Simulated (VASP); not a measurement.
Write the native input for VASP 6.6.1 that does the following.

```yaml
Task: single point
Functional: PBE
Potentials_or_basis: VASP PAW PBE potentials, release 64 (Pb_d, S)
Cutoff: 500 eV
k_mesh: 4 × 4 × 4
Occupations: gaussian, width 0.01 eV
Spin: no spin polarisation
Dipole_correction: no
Further_INCAR_settings: ALGO = Normal; EDIFF = 1e-06; NBANDS = 17
```

The structure of PbS (Galena) lies in POSCAR:

```
PbS
1.0
    0.0000000000      2.9705683225      2.9705683225
    2.9705683225      0.0000000000      2.9705683225
    2.9705683225      2.9705683225      0.0000000000
Pb S
1 1
Direct
    0.0000000000      0.0000000000      0.0000000000
    0.5000000000      0.5000000000      0.5000000000
```

The input as run:

INCAR

```
SYSTEM = PbS
  PREC = Accurate
  ENCUT = 500
  EDIFF = 1E-6
  ISMEAR = 0
  SIGMA = 0.01
  LREAL = .False.
  LASPH = .True.
  NELM = 120
  ALGO = Normal
  ISIF = 2
  LWAVE = .False.
  LCHARG = .False.
  GGA = PE
  NBANDS = 17
  GGA_COMPAT = .False.
```

KPOINTS

```
Automatic mesh
0
Gamma
  4 4 4
  0 0 0
```

Potentials or basis: VASP PAW PBE potentials, release 64 (Pb_d, S).

Command:

```console
$ cat potpaw_PBE.64/Pb_d/POTCAR potpaw_PBE.64/S/POTCAR > POTCAR
$ mpirun -np 1 vasp_std > vasp.out
```

It gave:

```json
{
 "Pressure": "1.9 GPa",
 "Band gap on the k mesh": "0.38 eV, direct"
}
```

Caveat: the k points lie up to 0.46 Å⁻¹ apart; spin-orbit coupling is left out, which moves the levels of the heavy elements.

Wall time 12 s on 1 thread of Intel Xeon 8259CL, on a shared host, peak memory 0.17 GiB.
